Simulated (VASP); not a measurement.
The system is Ca.

```
Ca
1.0
     0.00000    2.79420    2.79420
     2.79420    0.00000    2.79420
     2.79420    2.79420    0.00000
Ca
1
Direct
  0.00000 0.00000 0.00000
```

* Program: VASP 6.6.1
* Task: relaxation of cell and atoms
* Functional: LDA
* Potentials or basis: VASP PAW LDA potentials, release 64 (Ca_sv)
* Cutoff: 500 eV
* k mesh: 10 × 10 × 10
* Occupations: fermi-dirac, width 0.1 eV
* Spin: no spin polarisation

At the start: pressure -2.1 GPa; volume 43.63 Å³/atom.

Task: How do energy, volume and symmetry change on relaxing?

Result: Over 4 steps the energy falls by 40.0 meV/atom and the volume is 38.13 Å³/atom (-12.6 %); space group Fm-3m (No. 225, to 0.1 Å) before and after.

The path:
| step | energy change (eV) | largest force (eV/Å) | pressure (GPa) | volume (Å³) |
| --- | --- | --- | --- | --- |
| 1 | 0.0000 | 0.0000 | -2.12 | 43.63 |
| 2 | -0.0343 | 0.0000 | -0.90 | 40.09 |
| 3 | -0.0400 | 0.0000 | -0.10 | 38.33 |
| 4 | -0.0400 | 0.0000 | 0.00 | 38.13 |

Final structure:
```
Ca
1.0
     0.00000    2.67141    2.67141
     2.67141    0.00000    2.67141
     2.67141    2.67141    0.00000
Ca
1
Direct
  0.00000 0.00000 0.00000
```

Cost: the LDA cell relaxation behind this took 2.7 min of wall time on one MPI rank of Intel Xeon 8481C. The command was `mpirun -np 1 vasp_std > vasp.out`. The host was shared with other jobs.
